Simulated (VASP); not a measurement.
Set up this calculation in VASP 6.6.1, as the native input.

| Property | Result |
| --- | --- |
| Task | single point |
| Functional | r2SCAN |
| Potentials or basis | VASP PAW PBE potentials, release 64 (Li_sv, H, F) |
| Cutoff | 520 eV |
| k mesh | 10 × 10 × 6 |
| Occupations | gaussian, width 0.01 eV |
| Spin | no spin polarisation |
| Dipole correction | no |
| Further INCAR settings | ALGO = Normal; EDIFF = 1e-06; NBANDS = 17 |

LiHF2:

```
CELL_PARAMETERS angstrom
2.52912 -1.50137 -0.25696
2.52912 1.50137 -0.25696
-2.92719 0.00000 4.68457
ATOMIC_POSITIONS crystal
Li 0.00000 0.00000 0.00000
H 0.00000 0.00000 0.50000
F 0.17367 0.17367 0.76011
F 0.82633 0.82633 0.23989
```

This cell differs from its parent crystal: uniaxial y strain +2.3%.

These files were run (other wordings do the same):

POSCAR

```
LiHF2
1.0
    2.5291183804     -1.5013741092     -0.2569579513
    2.5291183804      1.5013741092     -0.2569579513
   -2.9271925868      0.0000000000      4.6845733073
Li H F
1 1 2
Direct
    0.0000000000      0.0000000000      0.0000000000
    0.0000000000      0.0000000000      0.5000000000
    0.1736696824      0.1736696824      0.7601082517
    0.8263303176      0.8263303176      0.2398917483
```

INCAR.step1

```
ALGO = Normal
EDIFF = 1E-4
ENCUT = 520
GGA = PE
ISMEAR = 0
LASPH = True
LCHARG = False
LREAL = False
LWAVE = True
NBANDS = 17
NELM = 100
PREC = Accurate
SIGMA = 0.01
```

INCAR.step2

```
ALGO = Normal
EDIFF = 1E-6
ENCUT = 520
ISIF = 2
ISMEAR = 0
ISTART = 1
LASPH = True
LCHARG = True
LELF = True
LMIXTAU = True
LREAL = False
LVHAR = True
LWAVE = False
METAGGA = R2SCAN
NBANDS = 17
NELM = 100
PREC = Accurate
SIGMA = 0.01
```

KPOINTS

```
k-points
0
Gamma
  10 10 6
```

Potentials or basis: VASP PAW PBE potentials, release 64 (Li_sv, H, F).

Run with:

```sh
$ cat potpaw_PBE.64/Li_sv/POTCAR potpaw_PBE.64/H/POTCAR potpaw_PBE.64/F/POTCAR > POTCAR
$ cp INCAR.step1 INCAR
$ mpirun -np 1 vasp_std > vasp.out
$ cp INCAR.step2 INCAR
$ mpirun -np 1 vasp_std > vasp.out
```

Results of the run:

```
Largest force          : 0.077 eV/Å
Band gap on the k mesh : 9.14 eV, indirect (least direct gap 9.33 eV)
```

Caveat: the cell differs from its parent crystal (uniaxial y strain +2.3%); the PAW data sets were made with another functional, which shifts forces and pressure a little.

Wall time 3.9 min on 1 thread of Intel(R) Xeon(R) Platinum 8375C CPU @ 2.90GHz (Ice Lake), on a shared host, peak memory 0.2 GiB.
